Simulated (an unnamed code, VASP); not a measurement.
# Mg3CdS2 in VASP and in the unnamed code

The input INCAR:

```
PREC = Accurate
ENCUT = 600
EDIFF = 1E-6
ISMEAR = 0
SIGMA = 0.2
LREAL = False
LASPH = True
NELM = 80
ALGO = Normal
ISIF = 3
LWAVE = False
LCHARG = False
GGA = PE
IBRION = 2
NSW = 36
EDIFFG = -0.08
```

File KPOINTS:

```
regular mesh
0
Gamma
  5 5 1
```

Contents of POSCAR:

```
Mg3CdS2
1.0
    3.7000000000      0.0000000000      0.0000000000
   -1.8500000000      3.2042939900      0.0000000000
    0.0000000000      0.0000000000     20.0000000000
Mg Cd S
6 2 4
Direct
    0.6666666700      0.3333333300      0.8550000000
    0.0000000000      0.0000000000      0.0000000000
    0.3333333300      0.6666666700      0.1450000000
    0.0000000000      0.0000000000      0.5000000000
    0.3333333300      0.6666666700      0.3550000000
    0.6666666700      0.3333333300      0.6450000000
    0.0000000000      0.0000000000      0.2500000000
    0.0000000000      0.0000000000      0.7500000000
    0.3333333300      0.6666666700      0.9275000000
    0.6666666700      0.3333333300      0.0725000000
    0.3333333300      0.6666666700      0.5725000000
    0.6666666700      0.3333333300      0.4275000000
```

Input for the unnamed code:

```yaml
crystal:
  lattice:
    - [3.7, 0.0, 0.0]
    - [-1.85, 3.20429399, 0.0]
    - [0.0, 0.0, 20.0]
  atoms:
    - { symbol: Mg, position: [0.66666667, 0.33333333, 0.855] }
    - { symbol: Mg, position: [0.0, 0.0, 0.0] }
    - { symbol: Mg, position: [0.33333333, 0.66666667, 0.145] }
    - { symbol: Mg, position: [0.0, 0.0, 0.5] }
    - { symbol: Mg, position: [0.33333333, 0.66666667, 0.355] }
    - { symbol: Mg, position: [0.66666667, 0.33333333, 0.645] }
    - { symbol: Cd, position: [0.0, 0.0, 0.25] }
    - { symbol: Cd, position: [0.0, 0.0, 0.75] }
    - { symbol: S, position: [0.33333333, 0.66666667, 0.9275] }
    - { symbol: S, position: [0.66666667, 0.33333333, 0.0725] }
    - { symbol: S, position: [0.33333333, 0.66666667, 0.5725] }
    - { symbol: S, position: [0.66666667, 0.33333333, 0.4275] }
basis:
  ecutwfc: 420
kpoints:
  mp_grid: { grid: [5, 5, 1] }
hamiltonian:
  xc: pbe
scf:
  occupations: { method: gaussian, width: 0.2 }
  lower_state_search: "off"
output:
  forces: true
  stress: true
  eigenvalues: true
relax:
  adjacent_minimum: "off"
  f_tol: 0.08
  max_steps: 16
  cell: { stress_tol: 0.8 }
```

Alike in both runs: task relaxation of cell and atoms; functional PBE; k mesh 5 × 5 × 1; occupations gaussian, width 0.2 eV; no spin polarisation.

|  | VASP | unnamed code |
| --- | --- | --- |
| version | VASP 6.6.1 | unnamed code |
| potentials or method | VASP PAW PBE potentials, release 64 (Mg, Cd, S) | scalar-relativistic, plane waves, PAW |
| plane-wave cutoff (eV) | 600 | 420 |
| valence electrons in the cell | 60 | 124 |

VASP gave:

```
gap on the k mesh at the Fermi level, each at its own relaxed structure (eV)  : 0.24
relaxed volume (Å³/atom)                                                      : 20.36
relaxed length of the cell vector where the two differ most in proportion (Å) : 3.628
```

Question: Estimate the unnamed code's values.

Answer: gap on the k mesh at the Fermi level, each at its own relaxed structure (eV): 0.24; relaxed volume (Å³/atom): 20.56; relaxed length of the cell vector where the two differ most in proportion (Å): 3.643.

VASP's potentials hold 60 valence electrons a cell and the unnamed code's 124, so a difference there can come from the potentials and not from the codes.

Time and hardware:

- unnamed code: 21 s of wall time on 1 thread of an Intel Xeon 6975P-C (Granite Rapids), started by `dft run input.yaml --threads 1 --pin off --max-ram 2560MiB --backend cpu --events-out ev --progress --plain --runs-dir out`.

Each time is that of a single run on a shared host, so it is rough. The unnamed code's time covers its whole relaxation, of 4 steps. The unnamed code was a development build.
